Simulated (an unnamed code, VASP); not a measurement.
# One calculation of Ti3H, two programs

The input INCAR:

```
PREC = Accurate
ENCUT = 520
EDIFF = 1E-6
ISMEAR = 0
SIGMA = 0.1
LREAL = False
LASPH = True
NELM = 100
ALGO = Normal
ISIF = 2
LWAVE = False
LCHARG = False
LDIPOL = True
IDIPOL = 3
DIPOL = 0.5 0.5 0.339
GGA = PE
NBANDS = 26
```

Contents of KPOINTS:

```
regular mesh
0
Gamma
  10 10 1
```

Contents of POSCAR:

```
Ti3H
1.0
    2.8193504947      0.0000000000      0.0000000000
   -0.9397834982      2.6581091378      0.0000000000
    0.0000000000      0.0000000000     21.3259744853
Ti H
3 1
Direct
    0.5000000000      0.5000000000      0.1875646997
    0.0000000000      0.0000000000      0.2892724347
    0.5000000000      0.5000000000      0.3904147260
    0.8333333333      0.8333333333      0.4874794581
```

Input for the unnamed code:

```yaml
crystal:
  lattice:
    - [2.8193504947, 0.0, 0.0]
    - [-0.9397834982, 2.6581091378, 0.0]
    - [0.0, 0.0, 21.3259744853]
  atoms:
    - { symbol: Ti, position: [0.5, 0.5, 0.1875646997] }
    - { symbol: Ti, position: [0.0, 0.0, 0.2892724347] }
    - { symbol: Ti, position: [0.5, 0.5, 0.390414726] }
    - { symbol: H, position: [0.8333333333, 0.8333333333, 0.4874794581] }
basis:
  ecutwfc: 420
kpoints:
  mp_grid: { grid: [10, 10, 1] }
hamiltonian:
  xc: pbe
scf:
  occupations: { method: gaussian, width: 0.1 }
output:
  forces: true
  eigenvalues: true
efield:
  axis: 3
  dipole_correction: true
  ramp_width: 0.04
```

Alike in both runs: task single point; functional PBE; k mesh 10 × 10 × 1; occupations gaussian, width 0.1 eV; no spin polarisation.

|  | VASP | unnamed code |
| --- | --- | --- |
| version | VASP 6.6.1 | unnamed code |
| potentials or method | VASP PAW PBE potentials, release 64 (Ti_sv, H) | scalar-relativistic, plane waves, PAW |
| plane-wave cutoff (eV) | 520 | 420 |
| valence electrons in the cell | 37 | 37 |

The unnamed code gave:

```
gap on the k mesh at the Fermi level (eV) : none
rms of the force components (eV/Å)        : 0.814
```

Which values does VASP return?

gap on the k mesh at the Fermi level (eV): none; rms of the force components (eV/Å): 0.812.

Atom by atom the forces differ by 0.005 eV/Å (rms over components). A gap of «none» marks a metal or a gap that the smearing closes.

Time and hardware:

- unnamed code: 6.2 s of wall time on 1 thread of an Intel Xeon Platinum 8488C (Sapphire Rapids), started by `dft run input.yaml --threads 1 --pin off --max-ram 3072MiB --backend cpu --events-out ev --progress --plain --runs-dir out`.

Each run was timed once on a shared host, so it is rough. A time includes anything else that the run computed. The unnamed code was a development build. These times show the scale of the cost.
